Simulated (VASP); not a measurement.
Here is a VASP 6.6.1 calculation.

INCAR

```
SYSTEM = NaAl2
PREC     = Accurate       ! precision mode
ENCUT    = 500            ! plane-wave cutoff, eV
EDIFF    = 1E-6           ! SCF threshold, eV
ISMEAR   = 0              ! smearing method
SIGMA    = 0.1            ! smearing width, eV
LREAL    = .FALSE.        ! projectors in reciprocal space
LASPH    = .TRUE.         ! aspherical terms in the spheres
NELM     = 120            ! most SCF steps
ALGO     = Normal         ! electronic algorithm
ISIF     = 2              ! what is computed and relaxed
LWAVE    = .FALSE.        ! write WAVECAR
LCHARG   = .TRUE.         ! write CHGCAR
GGA      = PE             ! functional
LELF     = .TRUE.         ! ELF
LVHAR    = .TRUE.       
NBANDS   = 14             ! bands
GGA_COMPAT= .FALSE.
```

KPOINTS

```
regular mesh
0
G
  6 6 6
  0 0 0
```

Contents of POSCAR:

```
NaAl2
1.0
    4.6721906177      0.0000000000      0.0000000000
   -2.3360953088      4.0462357663      0.0000000000
    0.0000000000      0.0000000000      3.3582073466
Na Al
1 2
Direct
    0.0000000000      0.0000000000      0.0000000000
    0.3333333333      0.6666666667      0.4999864610
    0.6666666667      0.3333333333      0.5000135390
```

Potentials or basis: VASP PAW PBE potentials, release 64 (Na_pv, Al).

Run with:

```console
$ cat potpaw_PBE.64/Na_pv/POTCAR potpaw_PBE.64/Al/POTCAR > POTCAR
$ mpirun -np 1 vasp_std > vasp.out
```

(1) What does it give for the pressure?

(2) Estimate the band gap on the k mesh.

Answers

(1) 0.2 GPa.

(2) zero (an odd number of electrons rules out a gap without spin polarisation).

Cost: the PBE single point behind this (3 atoms in its input) took 11 s on one MPI rank of Intel Xeon (Emerald Rapids). The host was shared with other jobs.
